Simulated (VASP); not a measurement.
A run of VASP 6.6.1 is set up as follows.

The input POSCAR:

```
CaF2
1.0
    0.0000000000      2.8011807631      2.6778178942
    2.8011807631      0.0000000000      2.6778178942
    2.8011807631      2.8011807631      0.0000000000
Ca F
1 2
Direct
    0.0000000000      0.0000000000      0.0000000000
    0.2500000000      0.2500000000      0.2500000000
    0.7500000000      0.7500000000      0.7500000000
```

The input INCAR.step1:

```
SYSTEM = CaF2
PREC = Accurate
ENCUT = 520
ISMEAR = 0
SIGMA = 0.01
LREAL = .False.
LASPH = .True.
NELM = 100
NBANDS = 19
GGA = PE
ALGO = Normal
EDIFF = 1E-4
LWAVE = .True.
LCHARG = .False.
```

INCAR.step2

```
SYSTEM = CaF2
PREC = Accurate
ENCUT = 520
EDIFF = 1E-7
ISMEAR = 0
SIGMA = 0.01
LREAL = .False.
LASPH = .True.
NELM = 100
ALGO = Normal
ISIF = 2
LWAVE = .False.
LCHARG = .False.
METAGGA = R2SCAN
LMIXTAU = .True.
NBANDS = 19
ISTART = 1
```

File KPOINTS:

```
regular mesh
0
Gamma
  8 8 8
  0 0 0
```

Potentials or basis: VASP PAW PBE potentials, release 64 (Ca_sv, F).

Launch:

```bash
$ cat potpaw_PBE.64/Ca_sv/POTCAR potpaw_PBE.64/F/POTCAR > POTCAR
$ cp INCAR.step1 INCAR
$ mpirun -np 1 vasp_std > vasp.out
$ cp INCAR.step2 INCAR
$ mpirun -np 1 vasp_std > vasp.out
```

(1) Estimate the pressure.

(2) Predict the band gap on the k mesh.

Answers

(1) -3.1 GPa.

(2) 7.55 eV, indirect (least direct gap 7.76 eV).

Caveat: the cell differs from its parent crystal (epitaxial xy strain +3.0%); the PAW data sets were made with another functional, which shifts forces and pressure a little.

The r2SCAN single point behind this (3 atoms in its input) needed 95 s on one MPI rank of AMD EPYC 9R45 (Zen 5). The host was shared with other jobs, which can slow a run.
